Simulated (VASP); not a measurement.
# GaN in VASP: single point with PBE+D3(BJ)

Aim: the single point of GaN with PBE+D3(BJ).

Program: VASP 6.6.1. These are calculated values, not measurements. Logs are shortened: lines on timing, memory, paths and dates and some standing lists are left out, and cuts for length are marked.

## (1) The cell of the first run

The cell holds a slab with vacuum, 32 atoms: a = 6.393 Å, b = 6.393 Å, c = 24.455 Å, α = 90.00°, β = 90.00°, γ = 120.00°.

## (2) Single point, PBE+D3(BJ)

File INCAR:

```
PREC = Accurate
ENCUT = 520
EDIFF = 1E-6
ISMEAR = 0
SIGMA = 0.05
LREAL = Auto
LASPH = True
NELM = 60
ALGO = Normal
ISIF = 2
LWAVE = False
LCHARG = False
LDIPOL = True
IDIPOL = 3
DIPOL = 0.5 0.5 0.501
GGA = PE
IVDW = 12
NBANDS = 166
```

File KPOINTS:

```
Automatic mesh
0
Gamma
  3 3 1
```

File POSCAR:

```
GaN
1.0
    6.3931260411      0.0000000000      0.0000000000
   -3.1965630206      5.5366095612      0.0000000000
    0.0000000000      0.0000000000     24.4554792754
N Ga
16 16
Direct
    0.1666666667      0.3333333333      0.3271250549
    0.1666666667      0.8333333333      0.3271250549
    0.6666666667      0.3333333333      0.3271250549
    0.6666666667      0.8333333333      0.3271250549
    0.3333333333      0.1666666667      0.4336159351
    0.3333333333      0.6666666667      0.4336159351
    0.8333333333      0.1666666667      0.4336159351
    0.8333333333      0.6666666667      0.4336159351
    0.1666666667      0.3333333333      0.5428618843
    0.1666666667      0.8333333333      0.5428618843
    0.6666666667      0.3333333333      0.5428618843
    0.6666666667      0.8333333333      0.5428618843
    0.3333333333      0.1666666667      0.6500957306
    0.3333333333      0.6666666667      0.6500957306
    0.8333333333      0.1666666667      0.6500957306
    0.8333333333      0.6666666667      0.6500957306
    0.3333333333      0.1666666667      0.3534023044
    0.3333333333      0.6666666667      0.3534023044
    0.8333333333      0.1666666667      0.3534023044
    0.8333333333      0.6666666667      0.3534023044
    0.1666666667      0.3333333333      0.4598931846
    0.1666666667      0.8333333333      0.4598931846
    0.6666666667      0.3333333333      0.4598931846
    0.6666666667      0.8333333333      0.4598931846
    0.3333333333      0.1666666667      0.5657369456
    0.3333333333      0.6666666667      0.5657369456
    0.8333333333      0.1666666667      0.5657369456
    0.8333333333      0.6666666667      0.5657369456
    0.1666666667      0.3333333333      0.6739104837
    0.1666666667      0.8333333333      0.6739104837
    0.6666666667      0.3333333333      0.6739104837
    0.6666666667      0.8333333333      0.6739104837
```

Potentials or basis: VASP PAW PBE potentials, release 64 (N, Ga_d).

Started as:

```sh
$ cat potpaw_PBE.64/N/POTCAR potpaw_PBE.64/Ga_d/POTCAR > POTCAR
$ mpirun -np 1 vasp_std > vasp.out
```

OUTCAR:

```text
PREC = Accurate
   ENCUT = 520
   EDIFF = 1E-6
   ISMEAR = 0
   LREAL = Auto
   LASPH = True
   NELM = 60
   ISIF = 2
   GGA = PE
   IVDW = 12
 IVDW          = 12

 ion  position               nearest neighbor table
   1  0.167  0.333  0.327-  17 1.95  19 1.95  18 1.95
   2  0.167  0.833  0.327-  18 1.95  20 1.95  17 1.95
   3  0.667  0.333  0.327-  19 1.95  17 1.95  20 1.95
   4  0.667  0.833  0.327-  20 1.95  18 1.95  19 1.95
   5  0.333  0.167  0.434-  21 1.95  23 1.95  22 1.95  17 1.96
   6  0.333  0.667  0.434-  22 1.95  24 1.95  21 1.95  18 1.96
   7  0.833  0.167  0.434-  23 1.95  21 1.95  24 1.95  19 1.96
   8  0.833  0.667  0.434-  24 1.95  22 1.95  23 1.95  20 1.96
   9  0.167  0.333  0.543-  25 1.93  27 1.93  26 1.93  21 2.03
  10  0.167  0.833  0.543-  26 1.93  28 1.93  25 1.93  22 2.03
[... 16 lines left out ...]
  27  0.833  0.167  0.566-  11 1.93   9 1.93  12 1.93  15 2.06
  28  0.833  0.667  0.566-  12 1.93  10 1.93  11 1.93  16 2.06
  29  0.167  0.333  0.674-  13 1.94  15 1.94  14 1.94
  30  0.167  0.833  0.674-  14 1.94  16 1.94  13 1.94
  31  0.667  0.333  0.674-  15 1.94  13 1.94  16 1.94
  32  0.667  0.833  0.674-  16 1.94  14 1.94  15 1.94

  LATTYP: Found a hexagonal cell.
 ALAT       =     6.3931260411
 C/A-ratio  =     3.8252771990

  Lattice vectors:

 A1 = (   6.3931260411,   0.0000000000,   0.0000000000)
 A2 = (  -3.1965630206,   5.5366095612,   0.0000000000)
 A3 = (   0.0000000000,   0.0000000000,  24.4554792754)

Analysis of symmetry for initial positions (statically):
=====================================================================
 Subroutine PRICEL returns following result:

  LATTYP: Found a hexagonal cell.
 ALAT       =     3.1965630206
 C/A-ratio  =     7.6505543980

  Lattice vectors:

 A1 = (   3.1965630206,   0.0000000000,   0.0000000000)
 A2 = (  -1.5982815103,   2.7683047806,   0.0000000000)
 A3 = (   0.0000000000,   0.0000000000,  24.4554792754)

   4 primitive cells build up your supercell.

 Routine SETGRP: Setting up the symmetry group for a
 hexagonal supercell.

 Subroutine GETGRP returns: Found  6 space group operations
 (whereof  6 operations were pure point group operations)
 out of a pool of 24 trial point group operations.

The static configuration has the point symmetry C_3v.

Analysis of symmetry for dynamics (positions and initial velocities):
=====================================================================
 Subroutine PRICEL returns following result:

  LATTYP: Found a hexagonal cell.
 ALAT       =     3.1965630206
 C/A-ratio  =     7.6505543980

  Lattice vectors:

 A1 = (   3.1965630206,   0.0000000000,   0.0000000000)
 A2 = (  -1.5982815103,   2.7683047806,   0.0000000000)
 A3 = (   0.0000000000,   0.0000000000,  24.4554792754)

   4 primitive cells build up your supercell.

 Routine SETGRP: Setting up the symmetry group for a
 hexagonal supercell.

 Subroutine GETGRP returns: Found  6 space group operations
 (whereof  6 operations were pure point group operations)
 out of a pool of 24 trial point group operations.

The dynamic configuration has the point symmetry C_3v.

 Subroutine INISYM returns: Found  6 space group operations
 (whereof  6 operations are pure point group operations),
 and found     4 'primitive' translations

----------------------------------------------------------------------------------------

                                     Primitive cell

  volume of cell :     216.4080

  direct lattice vectors                    reciprocal lattice vectors
     3.196563021  0.000000000  0.000000000     0.312836003  0.180615951  0.000000000
    -1.598281510  2.768304781  0.000000000     0.000000000  0.361231902  0.000000000
     0.000000000  0.000000000 24.455479275     0.000000000  0.000000000  0.040890632

  length of vectors
     3.196563021  3.196563021 24.455479275     0.361231902  0.361231902  0.040890632

  position of ions in fractional coordinates (direct lattice)
     0.333333333  0.666666667  0.327125055
     0.666666667  0.333333333  0.433615935
     0.333333333  0.666666667  0.542861884
     0.666666667  0.333333333  0.650095731
     0.666666667  0.333333333  0.353402304
     0.333333333  0.666666667  0.459893185
     0.666666667  0.333333333  0.565736946
     0.333333333  0.666666667  0.673910484

  ion indices of the primitive-cell ions
   primitive index   ion index
                 1           1
                 2           5
                 3           9
                 4          13
                 5          17
                 6          21
                 7          25
                 8          29

----------------------------------------------------------------------------------------

 KPOINTS: Automatic mesh

Automatic generation of k-mesh.
 Grid dimensions read from file:
 generate k-points for:    3    3    1

 Generating k-lattice:

  Cartesian coordinates                     Fractional coordinates (reciprocal lattice)
     0.052139334  0.030102658  0.000000000     0.333333333  0.000000000  0.000000000
     0.000000000  0.060205317  0.000000000     0.000000000  0.333333333  0.000000000
     0.000000000  0.000000000  0.040890632     0.000000000  0.000000000  1.000000000

  Length of vectors
     0.060205317  0.060205317  0.040890632

  Shift w.r.t. Gamma in fractional coordinates (k-lattice)
     0.000000000  0.000000000  0.000000000

 Subroutine IBZKPT returns following result:
 ===========================================

 Found      3 irreducible k-points:

 Following reciprocal coordinates:
            Coordinates               Weight
  0.000000  0.000000  0.000000      1.000000
  0.333333  0.000000  0.000000      6.000000
  0.333333  0.333333  0.000000      2.000000
   k-points           NKPTS =      3   k-points in BZ     NKDIM =      3   number of bands    NBANDS=    166
   number of dos      NEDOS =    301   number of ions     NIONS =     32
   total plane-waves  NPLWV = 442368
   dimension x,y,z NGX =    48 NGY =   48 NGZ =  192
   dimension x,y,z NGXF=    96 NGYF=   96 NGZF=  384
   ions per type =              16  16
   NGX,Y,Z   is equivalent  to a cutoff of  12.48, 12.48, 13.05 a.u.
   NGXF,Y,Z  is equivalent  to a cutoff of  24.96, 24.96, 26.10 a.u.
 SYSTEM =  unknown system
   PREC   = accura    normal or accurate (medium, high low for compatibility)
   ISTART =      0    job   : 0-new  1-cont  2-samecut
   ICHARG =      2    charge: 1-file 2-atom 10-const
   ISPIN  =      1    spin polarized calculation?
   LNONCOLLINEAR =      F non collinear calculations
   LSORBIT =      F    spin-orbit coupling
   LASPH  =      T    aspherical Exc in radial PAW
   ENCUT  =  520.0 eV  38.22 Ry    6.18 a.u.  11.89 11.89 45.47*2*pi/ulx,y,z
   NELM   =     60;   NELMIN=  2; NELMDL= -5     # of ELM steps
   EDIFF  = 0.1E-05   stopping-criterion for ELM
   LREAL  =      T    real-space projection
   EDIFFG = 0.1E-04   stopping-criterion for IOM
   NSW    =      0    number of steps for IOM
   IBRION =     -1    ionic relax: 0-MD 1-quasi-New 2-CG
   NFREE  =      0    steps in history (QN), initial steepest desc. (CG)
   ISIF   =      2    stress and relaxation
   ISYM   =      2    0-nonsym 1-usesym 2-fastsym
   POTIM  = 0.5000    time-step for ionic-motion
   TEBEG  =    0.0;   TEEND  =   0.0 temperature during run
   PSTRESS=    0.0 pullay stress
   NELECT =     288.0000    total number of electrons
   NUPDOWN=      -1.0000    fix difference up-down
   EMIN   =  10.00;   EMAX   =-10.00  energy-range for DOS
   EFERMI =   0.00;   METHOD = LEGACY
   ISMEAR =     0;   SIGMA  =   0.05  broadening in eV -4-tet -1-fermi 0-gaus
   EFERMI_NEDOS =   21; number of points for ismear=-14 and -15
   IALGO  =     38    algorithm
   IMIX   =      4    mixing-type and parameters
     AMIX     =   0.40;   BMIX     =  1.00
     AMIX_MAG =   1.60;   BMIX_MAG =  1.00
  volume/ion in A,a.u.               =      27.05       182.55
  Fermi-wavevector in a.u.,A,eV,Ry     =   1.134387  2.143680 17.508435  1.286834
  Thomas-Fermi vector in A             =   2.271091
   LORBIT       =      0    0 simple, 1 ext, 2 COOP (PROOUT), +10 PAW based schemes
   GGA     = PE    functional components
   LHFCALC =     F    Hartree Fock is set to
   AEXX    =    0.0000 exact exchange contribution
   IVDW    =    12    specifies the selected vdW correction
   LEPSILON=     F    determine dielectric tensor
   LRPA    =     F    only Hartree local field effects (RPA)
 non-spin polarized calculation
 Gauss-broadening in eV      SIGMA  =   0.05
  energy-cutoff  :      520.00
  volume of cell :      865.63
 maximum number of plane-waves:     23346
 NGX is ok and might be reduce to    48

 dipolmoment           0.000000      0.000000      0.437050 electrons x Angstroem

 number of electron     287.9999872 magnetization

 dipolmoment           0.000000      0.000000     -0.747807 electrons x Angstroem

 Free energy of the ion-electron system (eV)
  ---------------------------------------------------
  ext. energy  EPLUGINS =         0.00000000
  ---------------------------------------------------
  free energy    TOTEN  =      -181.25404459 eV

  energy without entropy =     -181.18449046  energy(sigma->0) =     -181.21926753

 E-fermi :  -0.5853     XC(G=0):  -5.7027

 val. band max:       -0.6146963309   @ k =   0.3333   0.0000   0.0000
 cond. band min:      -0.5847468977   @ k =   0.3333   0.0000   0.0000
 fundamental gap:      0.0299494332
 Fermi energy:        -0.5853463145

 k-point     1 :       0.0000    0.0000    0.0000
  band No.  band energies     occupation
      1     -18.2815      2.00000
      2     -17.7673      2.00000
      3     -17.7673      2.00000
      4     -17.7673      2.00000
      5     -17.6855      2.00000
      6     -17.2133      2.00000
[... 148 lines left out ...]
    155       2.7725      0.00000
    156       2.7725      0.00000

 k-point     2 :       0.3333    0.0000    0.0000
  band No.  band energies     occupation
      1     -18.1016      2.00000
      2     -17.8417      2.00000
      3     -17.7597      2.00000
      4     -17.7597      2.00000
      5     -17.5377      2.00000
      6     -17.2959      2.00000
[... 148 lines left out ...]
    155       3.4826      0.00000
    156       3.7461      0.00000

 k-point     3 :       0.3333    0.3333    0.0000
  band No.  band energies     occupation
      1     -17.8906      2.00000
      2     -17.8906      2.00000
      3     -17.8906      2.00000
      4     -17.7248      2.00000
      5     -17.3461      2.00000
      6     -17.3461      2.00000
[... 148 lines left out ...]
    155       3.9286      0.00000
    156       4.0649      0.00000
 [bands above 156 left out]

------------------------ aborting loop because EDIFF is reached ----------------------------------------

 vacuum level on the upper side and lower side of the slab       (xc-potential included)        -2.075         1.658

 Edisp (eV)   -6.36855

 E8    (eV) :    -2.6492

  FORCE on cell =-STRESS in cart. coord.  units (eV):
  Direction    XX          YY          ZZ          XY          YZ          ZX
  --------------------------------------------------------------------------------------
  -------------------------------------------------------------------------------------
  Total      -0.26003    -0.26003     0.99357     0.00000     0.00000    -0.00000
  in kB      -0.48129    -0.48129     1.83898     0.00000     0.00000    -0.00000
  external pressure =        0.29 kB  Pullay stress =        0.00 kB

 VOLUME and BASIS-vectors are now :
 -----------------------------------------------------------------------------
  energy-cutoff  :      520.00
  volume of cell :      865.63
      direct lattice vectors                 reciprocal lattice vectors
     6.393126041  0.000000000  0.000000000     0.156418002  0.090307975  0.000000000
    -3.196563021  5.536609561  0.000000000     0.000000000  0.180615951  0.000000000
     0.000000000  0.000000000 24.455479275     0.000000000  0.000000000  0.040890632

 POSITION                                       TOTAL-FORCE (eV/Angst)
 -----------------------------------------------------------------------------------
      0.00000      1.84554      8.00000         0.000000     -0.000000      1.307845
     -1.59828      4.61384      8.00000        -0.000000     -0.000000      1.307845
      3.19656      1.84554      8.00000         0.000000     -0.000000      1.307845
      1.59828      4.61384      8.00000        -0.000000      0.000000      1.307845
      1.59828      0.92277     10.60429         0.000000      0.000000      1.624068
     -0.00000      3.69107     10.60429         0.000000      0.000000      1.624068
[... 24 lines left out ...]
      3.19656      1.84554     16.48080         0.000000      0.000000      0.005393
      1.59828      4.61384     16.48080         0.000000      0.000000      0.005393
 -----------------------------------------------------------------------------------
    total drift:                               -0.000002     -0.000008      0.025836

  FREE ENERGIE OF THE ION-ELECTRON SYSTEM (eV)
  ---------------------------------------------------
  free  energy   TOTEN  =      -187.6225961174 eV

  energy  without entropy=     -187.5530419810  energy(sigma->0) =     -187.58781905

 vacuum level on the upper side and lower side of the slab         3.061         6.877
```

Run time: 43 min. Hardware: 1 thread of AMD EPYC 7R13 (Zen 3), shared host; peak memory 0.97 GiB.

What came out:

```
Free energy                : -187.6226 eV
Largest force              : 2.138 eV/Å
Band gap on the k mesh     : zero (bands 144 and 145 overlap by 0.30 eV)
Dispersion energy per atom : -0.199 eV
```

Forces in eV/Å, atoms in the order of the input:
```
N    0.000  0.000  1.308
N    0.000  0.000  1.308
N    0.000  0.000  1.308
N    0.000  0.000  1.308
N    0.000  0.000  1.624
N    0.000  0.000  1.624
N    0.000  0.000  1.624
N    0.000  0.000  1.624
N    0.000  0.000 -0.009
N    0.000  0.000 -0.009
N    0.000  0.000 -0.009
N    0.000  0.000 -0.009
N    0.000  0.000  0.003
N    0.000  0.000  0.003
N    0.000  0.000  0.003
N    0.000  0.000  0.003
Ga   0.000  0.000 -2.138
Ga   0.000  0.000 -2.138
Ga   0.000  0.000 -2.138
Ga   0.000  0.000 -2.138
Ga   0.000  0.000 -0.794
Ga   0.000  0.000 -0.794
Ga   0.000  0.000 -0.794
Ga   0.000  0.000 -0.794
Ga   0.000  0.000  0.001
Ga   0.000  0.000  0.001
Ga   0.000  0.000  0.001
Ga   0.000  0.000  0.001
Ga   0.000  0.000  0.005
Ga   0.000  0.000  0.005
Ga   0.000  0.000  0.005
Ga   0.000  0.000  0.005
```

Caveat: the k points lie up to 0.38 Å⁻¹ apart.

The gap in the log of VASP goes by the Fermi energy; the results here count the filled bands.